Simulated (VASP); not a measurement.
# ZnO (Fm-3m) in VASP: settings compared

The runs below take ZnO through single point, with HF, r2SCAN0.

Program: VASP 6.6.1. These are calculated values, not measurements. Logs are shortened: lines on timing, memory, paths and dates and some standing lists are left out, and cuts for length are marked.

## 1. The cell of the first run

The structure is cubic, space group Fm-3m (No. 225). Conventional cell: a = 4.268 Å, b = 4.268 Å, c = 4.268 Å, α = 90.00°, β = 90.00°, γ = 90.00°. Within 2.8 Å of Zn (site symmetry m-3m) lie 6 O at 2.13 Å. Within 2.8 Å of O (site symmetry m-3m) lie 6 Zn at 2.13 Å.

## 2. Single point, HF

Contents of POSCAR:

```
ZnO
1.0
    0.0000000000      2.1337703972      2.1337703972
    2.1337703972      0.0000000000      2.1337703972
    2.1337703972      2.1337703972      0.0000000000
Zn O
1 1
Direct
    0.0000000000      0.0000000000      0.0000000000
    0.5000000000      0.5000000000      0.5000000000
```

Contents of INCAR.step1:

```
PREC = Accurate
ENCUT = 520
EDIFF = 1E-5
ISMEAR = 0
SIGMA = 0.01
LREAL = False
LASPH = True
NELM = 60
ALGO = Normal
ISIF = 2
LWAVE = True
LCHARG = False
GGA = PE
NBANDS = 16
KPAR = 2
```

Contents of INCAR.step2:

```
PREC = Accurate
ENCUT = 520
EDIFF = 1E-6
ISMEAR = 0
SIGMA = 0.01
LREAL = False
LASPH = True
NELM = 60
ALGO = Normal
ISIF = 2
LWAVE = False
LCHARG = False
GGA = PE
LHFCALC = True
AEXX = 1.0
ALDAC = 0.0
AGGAC = 0.0
PRECFOCK = Normal
ISTART = 1
NBANDS = 16
KPAR = 2
```

Contents of KPOINTS:

```
regular mesh
0
Gamma
  8 8 8
```

Potentials or basis: VASP PAW PBE potentials, release 64 (Zn, O).

Started as:

```
> cat potpaw_PBE.64/Zn/POTCAR potpaw_PBE.64/O/POTCAR > POTCAR
> cp INCAR.step1 INCAR
> mpirun -np 2 vasp_std > vasp.out
> cp INCAR.step2 INCAR
> mpirun -np 2 vasp_std > vasp.out
```

OUTCAR:

```text
PREC = Accurate
   ENCUT = 520
   EDIFF = 1E-6
   ISMEAR = 0
   LREAL = False
   LASPH = True
   NELM = 60
   ISIF = 2
   GGA = PE
   LHFCALC = True
   AEXX = 1.0
   PRECFOCK = Normal
   ISTART = 1

 ion  position               nearest neighbor table
   1  0.000  0.000  0.000-   2 2.13   2 2.13   2 2.13   2 2.13   2 2.13   2 2.13
   2  0.500  0.500  0.500-   1 2.13   1 2.13   1 2.13   1 2.13   1 2.13   1 2.13

  LATTYP: Found a face centered cubic cell.
 ALAT       =     4.2675407944

  Lattice vectors:

 A1 = (   0.0000000000,   2.1337703972,   2.1337703972)
 A2 = (   2.1337703972,   0.0000000000,   2.1337703972)
 A3 = (   2.1337703972,   2.1337703972,   0.0000000000)

Analysis of symmetry for initial positions (statically):
=====================================================================
 Subroutine PRICEL returns:
 Original cell was already a primitive cell.

 Routine SETGRP: Setting up the symmetry group for a
 face centered cubic supercell.

 Subroutine GETGRP returns: Found 48 space group operations
 (whereof 48 operations were pure point group operations)
 out of a pool of 48 trial point group operations.

The static configuration has the point symmetry O_h .

Analysis of symmetry for dynamics (positions and initial velocities):
=====================================================================
 Subroutine PRICEL returns:
 Original cell was already a primitive cell.

 Routine SETGRP: Setting up the symmetry group for a
 face centered cubic supercell.

 Subroutine GETGRP returns: Found 48 space group operations
 (whereof 48 operations were pure point group operations)
 out of a pool of 48 trial point group operations.

The dynamic configuration has the point symmetry O_h .

 Subroutine INISYM returns: Found 48 space group operations
 (whereof 48 operations are pure point group operations),
 and found     1 'primitive' translations

----------------------------------------------------------------------------------------

                                     Primitive cell

  volume of cell :      19.4300

  direct lattice vectors                    reciprocal lattice vectors
     0.000000000  2.133770397  2.133770397    -0.234326993  0.234326993  0.234326993
     2.133770397  0.000000000  2.133770397     0.234326993 -0.234326993  0.234326993
     2.133770397  2.133770397  0.000000000     0.234326993  0.234326993 -0.234326993

  length of vectors
     3.017607035  3.017607035  3.017607035     0.405866257  0.405866257  0.405866257

  position of ions in fractional coordinates (direct lattice)
     0.000000000  0.000000000  0.000000000
     0.500000000  0.500000000  0.500000000

  ion indices of the primitive-cell ions
   primitive index   ion index
                 1           1
                 2           2

----------------------------------------------------------------------------------------

 KPOINTS: regular mesh

Automatic generation of k-mesh.
 Grid dimensions read from file:
 generate k-points for:    8    8    8

 Generating k-lattice:

  Cartesian coordinates                     Fractional coordinates (reciprocal lattice)
    -0.029290874  0.029290874  0.029290874     0.125000000  0.000000000  0.000000000
     0.029290874 -0.029290874  0.029290874     0.000000000  0.125000000  0.000000000
     0.029290874  0.029290874 -0.029290874     0.000000000  0.000000000  0.125000000

  Length of vectors
     0.050733282  0.050733282  0.050733282

  Shift w.r.t. Gamma in fractional coordinates (k-lattice)
     0.000000000  0.000000000  0.000000000

 Subroutine IBZKPT returns following result:
 ===========================================

 Found     29 irreducible k-points:

 Following reciprocal coordinates:
            Coordinates               Weight
  0.000000  0.000000  0.000000      1.000000
  0.125000  0.000000  0.000000      8.000000
  0.250000  0.000000  0.000000      8.000000
  0.375000  0.000000  0.000000      8.000000
  0.500000  0.000000  0.000000      4.000000
  0.125000  0.125000  0.000000      6.000000
[... 16 lines left out ...]
  0.500000  0.250000  0.125000     48.000000
 -0.375000  0.250000  0.125000     24.000000
 [... further k-points ...]
   k-points           NKPTS =     29   k-points in BZ     NKDIM =    512   number of bands    NBANDS=     16
   number of dos      NEDOS =    301   number of ions     NIONS =      2
   total plane-waves  NPLWV =  13824
   dimension x,y,z NGX =    24 NGY =   24 NGZ =   24
   dimension x,y,z NGXF=    48 NGYF=   48 NGZF=   48
   ions per type =               1   1
   NGX,Y,Z   is equivalent  to a cutoff of  13.22, 13.22, 13.22 a.u.
   NGXF,Y,Z  is equivalent  to a cutoff of  26.44, 26.44, 26.44 a.u.
 SYSTEM =  unknown system
   PREC   = accura    normal or accurate (medium, high low for compatibility)
   ISTART =      1    job   : 0-new  1-cont  2-samecut
   ICHARG =      0    charge: 1-file 2-atom 10-const
   ISPIN  =      1    spin polarized calculation?
   LNONCOLLINEAR =      F non collinear calculations
   LSORBIT =      F    spin-orbit coupling
   LASPH  =      T    aspherical Exc in radial PAW
   ENCUT  =  520.0 eV  38.22 Ry    6.18 a.u.   5.61  5.61  5.61*2*pi/ulx,y,z
   NELM   =     60;   NELMIN=  2; NELMDL=  0     # of ELM steps
   EDIFF  = 0.1E-05   stopping-criterion for ELM
   LREAL  =      F    real-space projection
   EDIFFG = 0.1E-04   stopping-criterion for IOM
   NSW    =      0    number of steps for IOM
   IBRION =     -1    ionic relax: 0-MD 1-quasi-New 2-CG
   NFREE  =      0    steps in history (QN), initial steepest desc. (CG)
   ISIF   =      2    stress and relaxation
   ISYM   =      3    0-nonsym 1-usesym 2-fastsym
   POTIM  = 0.5000    time-step for ionic-motion
   TEBEG  =    0.0;   TEEND  =   0.0 temperature during run
   PSTRESS=    0.0 pullay stress
   NELECT =      18.0000    total number of electrons
   NUPDOWN=      -1.0000    fix difference up-down
   EMIN   =  10.00;   EMAX   =-10.00  energy-range for DOS
   EFERMI =   0.00;   METHOD = LEGACY
   ISMEAR =     0;   SIGMA  =   0.01  broadening in eV -4-tet -1-fermi 0-gaus
   EFERMI_NEDOS =   21; number of points for ismear=-14 and -15
   IALGO  =     38    algorithm
   IMIX   =      1    mixing-type and parameters
     AMIX     =   0.40;   BMIX     =  1.00
     AMIX_MAG =   1.60;   BMIX_MAG =  1.00
  volume/ion in A,a.u.               =       9.72        65.56
  Fermi-wavevector in a.u.,A,eV,Ry     =   1.595908  3.015830 34.653003  2.546924
  Thomas-Fermi vector in A             =   2.693754
   LORBIT       =      0    0 simple, 1 ext, 2 COOP (PROOUT), +10 PAW based schemes
   GGA     = PE    functional components
   LHFCALC =     T    Hartree Fock is set to
   PRECFOCK=normal    Normal, Fast or Accurate (Low or Medium for compatibility)
   ENCUT4O =  -1.0   cutoff for four orbital integrals eV
   NKREDX  =     1    reduce k-point grid by
   NKREDY  =     1    reduce k-point grid by
   NKREDZ  =     1    reduce k-point grid by
   AEXX    =    1.0000 exact exchange contribution
   HFSCREEN=    0.0000 screening length (either q_TF or 0.3 A-1)
   HFSCREENC=   0.0000 screening length for correlation (either q_TF or 0.3 A-1)
   ENCUTFOCK=  -1.0 apply spherical cutoff to Coloumb kernel
   IVDW    =     0    specifies the selected vdW correction
   LEPSILON=     F    determine dielectric tensor
   LRPA    =     F    only Hartree local field effects (RPA)
 non-spin polarized calculation
 Gauss-broadening in eV      SIGMA  =   0.01
  energy-cutoff  :      520.00
  volume of cell :       19.43
 maximum number of plane-waves:       544
 NGX is ok and might be reduce to    24

 number of electron      18.0000003 magnetization

 Free energy of the ion-electron system (eV)
  ---------------------------------------------------
  ext. energy  EPLUGINS =         0.00000000
  ---------------------------------------------------
  free energy    TOTEN  =       -19.41549159 eV

  energy without entropy =      -19.41549159  energy(sigma->0) =      -19.41549159

 E-fermi :  -2.6198     XC(G=0):   0.0000

 val. band max:       -2.7327372594   @ k =   0.5000   0.0000   0.0000
 cond. band min:       9.2605450154   @ k =   0.0000   0.0000   0.0000
 fundamental gap:     11.9932822748
 Fermi energy:        -2.6197665400

 k-point     1 :       0.0000    0.0000    0.0000
  band No.  band energies     occupation
      1     -26.9989      2.00000
      2     -12.3125      2.00000
      3     -12.3125      2.00000
      4     -12.1741      2.00000
      5     -12.1741      2.00000
      6     -12.1741      2.00000
[... 8 lines left out ...]
     15      30.8422      0.00000
     16      30.8422      0.00000

 k-point     2 :       0.1250    0.0000    0.0000
  band No.  band energies     occupation
      1     -26.8011      2.00000
      2     -12.4246      2.00000
      3     -12.4246      2.00000
      4     -12.2260      2.00000
      5     -12.1330      2.00000
      6     -12.1330      2.00000
[... 8 lines left out ...]
     15      29.9162      0.00000
     16      29.9162      0.00000

 k-point     3 :       0.2500    0.0000    0.0000
  band No.  band energies     occupation
      1     -26.2883      2.00000
      2     -12.7010      2.00000
      3     -12.7010      2.00000
      4     -12.4306      2.00000
      5     -12.0121      2.00000
      6     -12.0121      2.00000
[... 8 lines left out ...]
     15      30.9314      0.00000
     16      30.9314      0.00000

 k-point     4 :       0.3750    0.0000    0.0000
  band No.  band energies     occupation
      1     -25.7127      2.00000
      2     -12.9623      2.00000
      3     -12.9623      2.00000
      4     -12.8202      2.00000
      5     -11.8862      2.00000
      6     -11.8862      2.00000
[... 8 lines left out ...]
     15      33.4011      0.00000
     16      33.4011      0.00000
[... 324 lines left out ...]
 k-point    22 :       0.3750    0.2500    0.1250
  band No.  band energies     occupation
      1     -25.9603      2.00000
      2     -12.9218      2.00000
      3     -12.5713      2.00000
      4     -12.3519      2.00000
      5     -11.9832      2.00000
      6     -11.9232      2.00000
[... 8 lines left out ...]
     15      34.6991      0.00000
     16      34.8061      0.00000

 k-point    23 :       0.5000    0.2500    0.1250
  band No.  band energies     occupation
      1     -25.5418      2.00000
      2     -12.8780      2.00000
      3     -12.7996      2.00000
      4     -12.4447      2.00000
      5     -11.9044      2.00000
      6     -11.8333      2.00000
[... 8 lines left out ...]
     15      33.9316      0.00000
     16      35.9479      0.00000

 k-point    24 :      -0.3750    0.2500    0.1250
  band No.  band energies     occupation
      1     -25.3587      2.00000
      2     -12.9238      2.00000
      3     -12.6760      2.00000
      4     -12.6282      2.00000
      5     -11.8728      2.00000
      6     -11.8045      2.00000
[... 8 lines left out ...]
     15      32.1716      0.00000
     16      36.7940      0.00000

 [... further k-points ...]

------------------------ aborting loop because EDIFF is reached ----------------------------------------

  FORCE on cell =-STRESS in cart. coord.  units (eV):
  Direction    XX          YY          ZZ          XY          YZ          ZX
  --------------------------------------------------------------------------------------
  -------------------------------------------------------------------------------------
  Total        0.6430624      0.6430624      0.6430624     -0.0000000      0.0000000     -0.0000000
  in kB       53.0262166     53.0262166     53.0262166     -0.0000000      0.0000000     -0.0000000
  external PRESSURE =      53.0262166 kB  Pullay stress =       0.0000000 kB

 VOLUME and BASIS-vectors are now :
 -----------------------------------------------------------------------------
  energy-cutoff  :      520.00
  volume of cell :       19.43
      direct lattice vectors                 reciprocal lattice vectors
     0.000000000  2.133770397  2.133770397    -0.234326993  0.234326993  0.234326993
     2.133770397  0.000000000  2.133770397     0.234326993 -0.234326993  0.234326993
     2.133770397  2.133770397  0.000000000     0.234326993  0.234326993 -0.234326993

 POSITION                                       TOTAL-FORCE (eV/Angst)
 -----------------------------------------------------------------------------------
      0.00000      0.00000      0.00000        -0.000000     -0.000000     -0.000000
      2.13377      2.13377      2.13377         0.000000      0.000000      0.000000
 -----------------------------------------------------------------------------------
    total drift:                               -0.000000     -0.000000     -0.000000

  FREE ENERGIE OF THE ION-ELECTRON SYSTEM (eV)
  ---------------------------------------------------
  free  energy   TOTEN  =       -19.4154915940 eV

  energy  without entropy=      -19.4154915940  energy(sigma->0) =      -19.41549159
```

Run time: 36 min. Hardware: 2 MPI ranks of AMD EPYC 9R45 (Zen 5), shared host; peak memory 0.14 GiB.

What came out:

```
Free energy            : -19.4155 eV
Pressure               : 5.3 GPa
Band gap on the k mesh : 11.99 eV (least direct gap 12.93 eV)
```

Caveat: the cell stands under pressure; the structure was generated, so it needn't be the stable form of ZnO; the PAW data sets were made with another functional, which shifts forces and pressure a little. A k mesh can miss the band edges.

## 3. Single point, r2SCAN0

POSCAR is that of step 2.

Contents of INCAR.step1:

```
SYSTEM = ZnO
ALGO = Normal
EDIFF = 1E-5
ENCUT = 520
GGA = PE
ISIF = 2
ISMEAR = 0
KPAR = 2
LASPH = .TRUE.
LREAL = .FALSE.
LWAVE = .TRUE.
NBANDS = 16
NELM = 60
PREC = Accurate
SIGMA = 0.01
```

Contents of INCAR.step2:

```
SYSTEM = ZnO
AEXX = 0.25
ALGO = Normal
EDIFF = 1E-6
ENCUT = 520
ISIF = 2
ISMEAR = 0
ISTART = 1
KPAR = 2
LASPH = .TRUE.
LCHARG = .TRUE.
LHFCALC = .TRUE.
LMIXTAU = .TRUE.
LREAL = .FALSE.
LVHAR = .TRUE.
LWAVE = .FALSE.
METAGGA = R2SCAN
NBANDS = 16
NELM = 60
PREC = Accurate
PRECFOCK = Normal
SIGMA = 0.01
```

Contents of KPOINTS:

```
k-points
0
G
  8 8 8
  0 0 0
```

Potentials or basis: VASP PAW PBE potentials, release 64 (Zn, O).

Started as:

```
> cat potpaw_PBE.64/Zn/POTCAR potpaw_PBE.64/O/POTCAR > POTCAR
> cp INCAR.step1 INCAR
> mpirun -np 2 vasp_std > vasp.out
> cp INCAR.step2 INCAR
> mpirun -np 2 vasp_std > vasp.out
```

OUTCAR:

```text
SYSTEM = ZnO
   AEXX = 0.25
   EDIFF = 1E-6
   ENCUT = 520
   ISIF = 2
   ISMEAR = 0
   ISTART = 1
   LASPH = .TRUE.
   LHFCALC = .TRUE.
   LREAL = .FALSE.
   METAGGA = R2SCAN
   NELM = 60
   PREC = Accurate
   PRECFOCK = Normal

 ion  position               nearest neighbor table
   1  0.000  0.000  0.000-   2 2.13   2 2.13   2 2.13   2 2.13   2 2.13   2 2.13
   2  0.500  0.500  0.500-   1 2.13   1 2.13   1 2.13   1 2.13   1 2.13   1 2.13

  LATTYP: Found a face centered cubic cell.
 ALAT       =     4.2675407944

  Lattice vectors:

 A1 = (   0.0000000000,   2.1337703972,   2.1337703972)
 A2 = (   2.1337703972,   0.0000000000,   2.1337703972)
 A3 = (   2.1337703972,   2.1337703972,   0.0000000000)

Analysis of symmetry for initial positions (statically):
=====================================================================
 Subroutine PRICEL returns:
 Original cell was already a primitive cell.

 Routine SETGRP: Setting up the symmetry group for a
 face centered cubic supercell.

 Subroutine GETGRP returns: Found 48 space group operations
 (whereof 48 operations were pure point group operations)
 out of a pool of 48 trial point group operations.
[... 171 lines left out ...]

 E-fermi :   0.9180     XC(G=0): -10.1556

 val. band max:        0.8532943555   @ k =   0.5000   0.0000   0.0000
 cond. band min:       4.7250799046   @ k =   0.0000   0.0000   0.0000
 fundamental gap:      3.8717855491
 Fermi energy:         0.9179948318

 k-point     1 :       0.0000    0.0000    0.0000
  band No.  band energies     occupation
      1     -19.8573      2.00000
      2      -5.1860      2.00000
      3      -5.1860      2.00000
      4      -5.1860      2.00000
      5      -5.0791      2.00000
      6      -5.0791      2.00000
[... 433 lines left out ...]
      3      -5.9064      2.00000
      4      -5.8968      2.00000
      5      -4.8088      2.00000
      6      -4.7703      2.00000
[... 8 lines left out ...]
     15      26.4887      0.00000
     16      31.2060      0.00000

 [... further k-points ...]

------------------------ aborting loop because EDIFF is reached ----------------------------------------

  FORCE on cell =-STRESS in cart. coord.  units (eV):
  Direction    XX          YY          ZZ          XY          YZ          ZX
  --------------------------------------------------------------------------------------
  -------------------------------------------------------------------------------------
  Total       -0.2966165     -0.2966165     -0.2966165      0.0000000      0.0000000     -0.0000000
  in kB      -24.4586671    -24.4586671    -24.4586671      0.0000000      0.0000000     -0.0000000
  external PRESSURE =     -24.4586671 kB  Pullay stress =       0.0000000 kB

 VOLUME and BASIS-vectors are now :
 -----------------------------------------------------------------------------
  energy-cutoff  :      520.00
  volume of cell :       19.43
      direct lattice vectors                 reciprocal lattice vectors
     0.000000000  2.133770397  2.133770397    -0.234326993  0.234326993  0.234326993
     2.133770397  0.000000000  2.133770397     0.234326993 -0.234326993  0.234326993
     2.133770397  2.133770397  0.000000000     0.234326993  0.234326993 -0.234326993

 POSITION                                       TOTAL-FORCE (eV/Angst)
 -----------------------------------------------------------------------------------
      0.00000      0.00000      0.00000         0.000000      0.000000      0.000000
      2.13377      2.13377      2.13377        -0.000000     -0.000000     -0.000000
 -----------------------------------------------------------------------------------
    total drift:                                0.000000      0.000000     -0.000000

  FREE ENERGIE OF THE ION-ELECTRON SYSTEM (eV)
  ---------------------------------------------------
  free  energy   TOTEN  =       -18.8755975325 eV

  energy  without entropy=      -18.8755975325  energy(sigma->0) =      -18.87559753
```

OUTCAR.step1:

```text
SYSTEM = ZnO
   EDIFF = 1E-5
   ENCUT = 520
   GGA = PE
   ISIF = 2
   ISMEAR = 0
[... 679 lines left out ...]
      0.00000      0.00000      0.00000        -0.000000      0.000000     -0.000000
      2.13377      2.13377      2.13377         0.000000     -0.000000      0.000000
 -----------------------------------------------------------------------------------
    total drift:                                0.000000     -0.000000     -0.000000

  FREE ENERGIE OF THE ION-ELECTRON SYSTEM (eV)
  ---------------------------------------------------
  free  energy   TOTEN  =        -8.6043164989 eV

  energy  without entropy=       -8.6043164989  energy(sigma->0) =       -8.60431650
```

It took 22 min on 2 MPI ranks of AMD EPYC 9R45 (Zen 5), shared host; peak memory 0.14 GiB.

Results:

- Free energy: -18.8756 eV
- Pressure: -2.4 GPa
- Band gap on the k mesh: 3.87 eV (least direct gap 5.11 eV)

Caveat: the structure was generated, so it needn't be the stable form of ZnO; the PAW data sets were made with another functional, which shifts forces and pressure a little.
